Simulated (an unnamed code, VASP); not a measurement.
## One calculation of SnSe, two programs

```xyz
8
Lattice="6.0200 0.0000 0.0000 0.0000 -6.0200 0.0000 0.0000 0.0000 -6.0200" Properties=species:S:1:pos:R:3 pbc="T T T"
Sn    0.0000   -3.0100   -3.0100
Sn    3.0100    0.0000   -3.0100
Sn    3.0100   -3.0100    0.0000
Sn    0.0000    0.0000    0.0000
Se    3.0100    0.0000   -0.1000
Se    0.0000   -3.0100    0.0000
Se    0.0000    0.0000   -3.0100
Se    3.0100   -3.0100   -3.0100
```

Alike in both runs: task single point; functional r2SCAN; k mesh 6 × 6 × 6; occupations gaussian, width 0.05 eV; no spin polarisation.

|  | VASP | unnamed code |
| --- | --- | --- |
| version | VASP 6.6.1 | unnamed code |
| potentials or method | VASP PAW PBE potentials, release 64 (Sn_d, Se) | scalar-relativistic, plane waves, PAW |
| plane-wave cutoff (eV) | 520 | 500 |
| valence electrons in the cell | 80 | 120 |

```csv
,VASP,unnamed code,unnamed code less VASP
gap on the k mesh at the Fermi level (eV),0.34,0.34,0.000
least direct gap on the mesh (eV),0.44,0.44,-0.001
pressure (GPa),0.0,0.0,-0.01
"traceless stress, the component that is largest in VASP (GPa)",0.06,0.06,0.000
rms of the force components (eV/Å),0.020,0.020,+0.0001
```

VASP's potentials were made for PBE, not for r2SCAN. Atom by atom the forces differ by 0.001 eV/Å (rms over components). VASP's potentials hold 80 valence electrons a cell and the unnamed code's 120, so a difference there can come from the potentials and not from the codes.

Cost of the runs:

- unnamed code: 88 s of wall time on 1 thread of an Intel Xeon Platinum 8259CL (Skylake/Cascade Lake), started by `dft run input.yaml --threads 1 --pin off --max-ram 2560MiB --backend cpu --events-out ev --progress --plain --runs-dir out`.

Each time is that of a single run on a shared host, so it is rough. A run may also have computed things that aren't shown. The unnamed code was a development build.
